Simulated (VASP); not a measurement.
# WC (Fm-3m) in VASP: further runs, part 2 of 2

VASP 6.6.1.

**3. Single point, PBEsol**

This run uses another cell than the first one, of 10.25 Å³/atom.

Contents of INCAR:

```
SYSTEM = WC
PREC     = Accurate       ! precision mode
ENCUT    = 600            ! plane-wave cutoff, eV
EDIFF    = 1E-6           ! SCF threshold, eV
ISMEAR   = -1             ! smearing method
SIGMA    = 0.1            ! smearing width, eV
LREAL    = .FALSE.        ! projectors in reciprocal space
LASPH    = .TRUE.         ! aspherical terms in the spheres
NELM     = 120            ! most SCF steps
ALGO     = Normal         ! electronic algorithm
ISIF     = 2              ! what is computed and relaxed
LWAVE    = .FALSE.        ! write WAVECAR
LCHARG   = .FALSE.        ! write CHGCAR
GGA      = PS             ! functional
NBANDS   = 16             ! bands
GGA_COMPAT= .FALSE.
```

Contents of KPOINTS:

```
regular mesh
0
G
  10 10 10
  0 0 0
```

Contents of POSCAR:

```
WC
1.0
    0.0000000000      2.1725272298      2.1725272298
    2.1725272298      0.0000000000      2.1725272298
    2.1725272298      2.1725272298      0.0000000000
W C
1 1
Direct
    0.0000000000      0.0000000000      0.0000000000
    0.5000000000      0.5000000000      0.5000000000
```

Potentials or basis: VASP PAW PBE potentials, release 64 (W_sv, C).

The run is started by

```bash
$ cat potpaw_PBE.64/W_sv/POTCAR potpaw_PBE.64/C/POTCAR > POTCAR
$ mpirun -np 1 vasp_std > vasp.out
```

OUTCAR:

```text
SYSTEM = WC
   PREC = Accurate
   ENCUT = 600
   EDIFF = 1E-6
   ISMEAR = -1
   LREAL = .FALSE.
   LASPH = .TRUE.
   NELM = 120
   ISIF = 2
   GGA = PS

 ion  position               nearest neighbor table
   1  0.000  0.000  0.000-   2 2.17   2 2.17   2 2.17   2 2.17   2 2.17   2 2.17
   2  0.500  0.500  0.500-   1 2.17   1 2.17   1 2.17   1 2.17   1 2.17   1 2.17

  LATTYP: Found a face centered cubic cell.
 ALAT       =     4.3450544596

  Lattice vectors:

 A1 = (   0.0000000000,   2.1725272298,   2.1725272298)
 A2 = (   2.1725272298,   0.0000000000,   2.1725272298)
 A3 = (   2.1725272298,   2.1725272298,   0.0000000000)

Analysis of symmetry for initial positions (statically):
=====================================================================
 Subroutine PRICEL returns:
 Original cell was already a primitive cell.

 Routine SETGRP: Setting up the symmetry group for a
 face centered cubic supercell.

 Subroutine GETGRP returns: Found 48 space group operations
 (whereof 48 operations were pure point group operations)
 out of a pool of 48 trial point group operations.

The static configuration has the point symmetry O_h .

Analysis of symmetry for dynamics (positions and initial velocities):
=====================================================================
 Subroutine PRICEL returns:
 Original cell was already a primitive cell.

 Routine SETGRP: Setting up the symmetry group for a
 face centered cubic supercell.

 Subroutine GETGRP returns: Found 48 space group operations
 (whereof 48 operations were pure point group operations)
 out of a pool of 48 trial point group operations.

The dynamic configuration has the point symmetry O_h .

 Subroutine INISYM returns: Found 48 space group operations
 (whereof 48 operations are pure point group operations),
 and found     1 'primitive' translations

----------------------------------------------------------------------------------------

                                     Primitive cell

  volume of cell :      20.5081

  direct lattice vectors                    reciprocal lattice vectors
     0.000000000  2.172527230  2.172527230    -0.230146713  0.230146713  0.230146713
     2.172527230  0.000000000  2.172527230     0.230146713 -0.230146713  0.230146713
     2.172527230  2.172527230  0.000000000     0.230146713  0.230146713 -0.230146713

  length of vectors
     3.072417473  3.072417473  3.072417473     0.398625799  0.398625799  0.398625799

  position of ions in fractional coordinates (direct lattice)
     0.000000000  0.000000000  0.000000000
     0.500000000  0.500000000  0.500000000

  ion indices of the primitive-cell ions
   primitive index   ion index
                 1           1
                 2           2

----------------------------------------------------------------------------------------

 KPOINTS: regular mesh

Automatic generation of k-mesh.
 Grid dimensions read from file:
 generate k-points for:   10   10   10

 Generating k-lattice:

  Cartesian coordinates                     Fractional coordinates (reciprocal lattice)
    -0.023014671  0.023014671  0.023014671     0.100000000  0.000000000  0.000000000
     0.023014671 -0.023014671  0.023014671     0.000000000  0.100000000  0.000000000
     0.023014671  0.023014671 -0.023014671     0.000000000  0.000000000  0.100000000

  Length of vectors
     0.039862580  0.039862580  0.039862580

  Shift w.r.t. Gamma in fractional coordinates (k-lattice)
     0.000000000  0.000000000  0.000000000

 Subroutine IBZKPT returns following result:
 ===========================================

 Found     47 irreducible k-points:

 Following reciprocal coordinates:
            Coordinates               Weight
  0.000000  0.000000  0.000000      1.000000
  0.100000  0.000000  0.000000      8.000000
  0.200000  0.000000  0.000000      8.000000
  0.300000  0.000000  0.000000      8.000000
  0.400000  0.000000  0.000000      8.000000
  0.500000  0.000000  0.000000      4.000000
[... 16 lines left out ...]
  0.300000  0.300000  0.000000      6.000000
  0.400000  0.300000  0.000000     24.000000
 [... further k-points ...]
   k-points           NKPTS =     47   k-points in BZ     NKDIM =     47   number of bands    NBANDS=     16
   number of dos      NEDOS =    301   number of ions     NIONS =      2
   total plane-waves  NPLWV =  21952
   dimension x,y,z NGX =    28 NGY =   28 NGZ =   28
   dimension x,y,z NGXF=    56 NGYF=   56 NGZF=   56
   ions per type =               1   1
   NGX,Y,Z   is equivalent  to a cutoff of  15.15, 15.15, 15.15 a.u.
   NGXF,Y,Z  is equivalent  to a cutoff of  30.30, 30.30, 30.30 a.u.
 SYSTEM =  WC
   PREC   = accura    normal or accurate (medium, high low for compatibility)
   ISTART =      0    job   : 0-new  1-cont  2-samecut
   ICHARG =      2    charge: 1-file 2-atom 10-const
   ISPIN  =      1    spin polarized calculation?
   LNONCOLLINEAR =      F non collinear calculations
   LSORBIT =      F    spin-orbit coupling
   LASPH  =      T    aspherical Exc in radial PAW
   ENCUT  =  600.0 eV  44.10 Ry    6.64 a.u.   6.14  6.14  6.14*2*pi/ulx,y,z
   NELM   =    120;   NELMIN=  2; NELMDL= -5     # of ELM steps
   EDIFF  = 0.1E-05   stopping-criterion for ELM
   LREAL  =      F    real-space projection
   EDIFFG = 0.1E-04   stopping-criterion for IOM
   NSW    =      0    number of steps for IOM
   IBRION =     -1    ionic relax: 0-MD 1-quasi-New 2-CG
   NFREE  =      0    steps in history (QN), initial steepest desc. (CG)
   ISIF   =      2    stress and relaxation
   ISYM   =      2    0-nonsym 1-usesym 2-fastsym
   POTIM  = 0.5000    time-step for ionic-motion
   TEBEG  =    0.0;   TEEND  =   0.0 temperature during run
   PSTRESS=    0.0 pullay stress
   NELECT =      18.0000    total number of electrons
   NUPDOWN=      -1.0000    fix difference up-down
   EMIN   =  10.00;   EMAX   =-10.00  energy-range for DOS
   EFERMI =   0.00;   METHOD = LEGACY
   ISMEAR =    -1;   SIGMA  =   0.10  broadening in eV -4-tet -1-fermi 0-gaus
   EFERMI_NEDOS =   21; number of points for ismear=-14 and -15
   IALGO  =     38    algorithm
   IMIX   =      4    mixing-type and parameters
     AMIX     =   0.40;   BMIX     =  1.00
     AMIX_MAG =   1.60;   BMIX_MAG =  1.00
  volume/ion in A,a.u.               =      10.25        69.20
  Fermi-wavevector in a.u.,A,eV,Ry     =   1.567438  2.962029 33.427646  2.456863
  Thomas-Fermi vector in A             =   2.669618
   LORBIT       =      0    0 simple, 1 ext, 2 COOP (PROOUT), +10 PAW based schemes
   GGA     = PS    functional components
   LHFCALC =     F    Hartree Fock is set to
   AEXX    =    0.0000 exact exchange contribution
   IVDW    =     0    specifies the selected vdW correction
   LEPSILON=     F    determine dielectric tensor
   LRPA    =     F    only Hartree local field effects (RPA)
 non-spin polarized calculation
  energy-cutoff  :      600.00
  volume of cell :       20.51
 maximum number of plane-waves:       701
 NGX is ok and might be reduce to    28

 number of electron      18.0000001 magnetization

 Free energy of the ion-electron system (eV)
  ---------------------------------------------------
  ext. energy  EPLUGINS =         0.00000000
  ---------------------------------------------------
  free energy    TOTEN  =       -23.02519130 eV

  energy without entropy =      -22.99916663  energy(sigma->0) =      -23.01217896

 E-fermi :  12.6988     XC(G=0): -13.9959

 val. band max:       12.6332577966   @ k =   0.3000   0.2000   0.1000
 cond. band min:      12.7721430646   @ k =  -0.1000   0.1000   0.0000
 fundamental gap:      0.1388852680
 Fermi energy:        12.6988439170

 k-point     1 :       0.0000    0.0000    0.0000
  band No.  band energies     occupation
      1     -62.6723      2.00000
      2     -26.6668      2.00000
      3     -26.6668      2.00000
      4     -26.6668      2.00000
      5      -3.3463      2.00000
      6       9.8132      2.00000
[... 8 lines left out ...]
     15      22.2737      0.00000
     16      36.4244      0.00000
[... 419 lines left out ...]
 k-point    24 :       0.4000    0.3000    0.0000
  band No.  band energies     occupation
      1     -62.6266      2.00000
      2     -27.1487      2.00000
      3     -26.8644      2.00000
      4     -26.8444      2.00000
      5      -0.8257      2.00000
      6       5.4655      2.00000
[... 8 lines left out ...]
     15      24.6316      0.00000
     16      28.3603      0.00000

 [... further k-points ...]

------------------------ aborting loop because EDIFF is reached ----------------------------------------

  FORCE on cell =-STRESS in cart. coord.  units (eV):
  Direction    XX          YY          ZZ          XY          YZ          ZX
  --------------------------------------------------------------------------------------
  -------------------------------------------------------------------------------------
  Total        0.1377836      0.1377836      0.1377836     -0.0000000      0.0000000      0.0000000
  in kB       10.7642197     10.7642197     10.7642197     -0.0000000      0.0000000      0.0000000
  external PRESSURE =      10.7642197 kB  Pullay stress =       0.0000000 kB

 VOLUME and BASIS-vectors are now :
 -----------------------------------------------------------------------------
  energy-cutoff  :      600.00
  volume of cell :       20.51
      direct lattice vectors                 reciprocal lattice vectors
     0.000000000  2.172527230  2.172527230    -0.230146713  0.230146713  0.230146713
     2.172527230  0.000000000  2.172527230     0.230146713 -0.230146713  0.230146713
     2.172527230  2.172527230  0.000000000     0.230146713  0.230146713 -0.230146713

 POSITION                                       TOTAL-FORCE (eV/Angst)
 -----------------------------------------------------------------------------------
      0.00000      0.00000      0.00000         0.000000      0.000000      0.000000
      2.17253      2.17253      2.17253        -0.000000     -0.000000     -0.000000
 -----------------------------------------------------------------------------------
    total drift:                               -0.000000      0.000000      0.000000

  FREE ENERGIE OF THE ION-ELECTRON SYSTEM (eV)
  ---------------------------------------------------
  free  energy   TOTEN  =       -23.0251912978 eV

  energy  without entropy=      -22.9991666280  energy(sigma->0) =      -23.01217896
```

It took 26 s on 1 thread of Intel Xeon 8481C, shared host; peak memory 0.17 GiB.

What came out:

```
Free energy            : -23.0252 eV
Pressure               : 1.1 GPa
Band gap on the k mesh : zero (bands 9 and 10 overlap by 3.32 eV)
```

Levels at points of the mesh, in eV from the Fermi level:
| k point | band 7 | band 8 | band 9 | band 10 | band 11 | band 12 |
| --- | --- | --- | --- | --- | --- | --- |
| (0.00, 0.00, 0.00) | -2.89 | -2.89 | -1.10 | -1.10 | -1.10 | -1.02 |
| (0.50, 0.00, 0.00) | -6.80 | -6.80 | 1.09 | 1.09 | 2.43 | 4.92 |
| (0.50, 0.50, 0.00) | -5.67 | -2.54 | -2.54 | 0.88 | 2.37 | 2.37 |

Caveat: the PAW data sets were made with another functional, which shifts forces and pressure a little; spin-orbit coupling is left out, which moves the levels of the heavy elements.

The gap in the log of VASP goes by the Fermi energy; the results here count the filled bands.